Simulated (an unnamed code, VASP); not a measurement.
**Ti2SnS: VASP beside the unnamed code**

```
CELL_PARAMETERS angstrom
3.18371 0.00000 0.00000
-1.59186 2.75718 0.00000
0.00000 0.00000 10.11224
ATOMIC_POSITIONS crystal
Ti 0.00000 0.00000 0.21837
Ti 0.00000 0.00000 0.78163
Sn 0.00000 0.00000 0.50000
S 0.00000 0.00000 0.00000
```

Alike in both runs: functional PBE; k mesh 18 × 18 × 6; occupations gaussian, width 0.1 eV; no spin polarisation.

The unnamed code relaxed the structure, and its values are those at the end. VASP's run is a single point on that final structure, the one shown.

|  | VASP | unnamed code |
| --- | --- | --- |
| version | VASP 6.6.1 | unnamed code |
| potentials or method | VASP PAW PBE potentials, release 64 (Ti_sv, Sn_d, S) | scalar-relativistic, plane waves, PAW |
| plane-wave cutoff (eV) | 500 | 420 |
| valence electrons in the cell | 44 | 44 |

```csv
,VASP,unnamed code,unnamed code less VASP
gap on the k mesh at the Fermi level (eV),none,none,-
pressure (GPa),0.0,0.0,+0.06
```

A gap of «none» marks a metal or a gap that the smearing closes.

Time and hardware:

- unnamed code: 191 s of wall time on 1 thread of an Intel Xeon at 2.5 GHz (Skylake/Cascade Lake), started by `dft run input.yaml --threads 1 --pin off --max-ram 2560MiB --backend cpu --events-out ev --progress --plain --runs-dir out`.

Each time is that of a single run on a host shared with other jobs, which can slow it. The unnamed code's time covers its whole relaxation, of 4 steps. The unnamed code was a development build. These times show the scale of the cost.
